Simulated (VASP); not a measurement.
A run of VASP 6.6.1 is set up as follows.

File INCAR:

```
SYSTEM = ErAlF2
ALGO = Normal ; EDIFF = 1E-6
ENCUT = 600 ; GGA = PE
GGA_COMPAT = .FALSE. ; ISIF = 2
ISMEAR = 0 ; LASPH = .TRUE.
LCHARG = .FALSE. ; LMAXMIX = 6
LREAL = .FALSE. ; LWAVE = .FALSE.
NBANDS = 21 ; NELM = 200
PREC = Accurate ; SIGMA = 0.1
```

The input KPOINTS:

```
k-points
0
G
  6 6 2
  0 0 0
```

POSCAR

```
ErAlF2
1.0
    2.9028368109      0.0000000000      0.0000000000
    0.0000000000      2.9028368109      0.0000000000
    0.0000000000      0.0000000000      9.6636318792
Er Al F
1 1 2
Direct
    0.5000000000      0.5000000000      0.0000000000
    0.0000000000      0.0000000000      0.5000000000
    0.0000000000      0.0000000000      0.1237327175
    0.0000000000      0.0000000000      0.8762672825
```

Potentials or basis: VASP PAW PBE potentials, release 64 (Er_3, Al, F), 4f in core.

Run with:

```bash
$ cat potpaw_PBE.64/Er_3/POTCAR potpaw_PBE.64/Al/POTCAR potpaw_PBE.64/F/POTCAR > POTCAR
$ mpirun -np 1 vasp_std > vasp.out
```

(1) Predict the band gap on the k mesh.

(2) Predict the pressure.

(3) What does it give for the largest force?

Answers

(1) zero (bands 13 and 14 overlap by 2.95 eV).

(2) 0.4 GPa.

(3) 0.043 eV/Å.

Caveat: the k points lie up to 0.36 Å⁻¹ apart, too coarse for converged energies and pressures of a metal; spin-orbit coupling is left out, which moves the levels of the heavy elements; the 4f electrons are frozen in the core, so they carry no moment and show no levels; the run has no spin polarisation.

Cost: the PBE single point behind this (4 atoms in its input) took 18 s of wall time on one MPI rank of Intel Xeon 6975P-C (Granite Rapids). The host was shared with other jobs.
